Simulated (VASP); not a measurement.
Here is a VASP 6.6.1 calculation.

Contents of INCAR:

```
PREC = Accurate ; ENCUT = 400
EDIFF = 1E-6 ; ISMEAR = 0
SIGMA = 0.05 ; LREAL = F
LASPH = T ; NELM = 120
ALGO = Normal ; ISIF = 2
LWAVE = F ; LCHARG = F
LDIPOL = T ; IDIPOL = 3
DIPOL = 0.5 0.5 0.376 ; GGA = PE
IVDW = 12 ; NBANDS = 26
GGA_COMPAT = F ; NELMDL = -8
```

KPOINTS

```
regular mesh
0
Gamma
  6 6 1
```

POSCAR

```
GaSb
1.0
    4.3491655393      0.0000000000      0.0000000000
   -2.1745827696      3.7664878423      0.0000000000
    0.0000000000      0.0000000000     18.9102905197
Ga Sb
2 2
Direct
    0.3333333333      0.6666666667      0.2752546427
    1.1111111111      0.5555555556      0.5134924030
    0.6666666667      0.3333333333      0.2379656725
    0.7777777778      0.8888888889      0.4762034328
```

Potentials or basis: VASP PAW PBE potentials, release 64 (Ga_d, Sb).

Run with:

```console
$ cat potpaw_PBE.64/Ga_d/POTCAR potpaw_PBE.64/Sb/POTCAR > POTCAR
$ mpirun -np 1 vasp_std > vasp.out
```

Task: What does it give for the largest force?

Result: 0.193 eV/Å.

Task: Estimate the band gap on the k mesh.

Result: 0.42 eV.

Forces on the atoms (eV/Å):
```
Ga   0.026  0.015  0.175
Ga  -0.010 -0.006  0.009
Sb  -0.019 -0.011  0.009
Sb   0.002  0.001 -0.193
```

Caveat: the cell differs from its parent crystal (layers slid over each other); semilocal functionals underestimate gaps, and a narrow one can read as zero; spin-orbit coupling is left out, which moves the levels of the heavy elements.

Run time: the PBE+D3(BJ) single point behind this (4 atoms in its input) took 3.1 min on one MPI rank of Intel Xeon 8481C. The host was shared, so the time is rough.
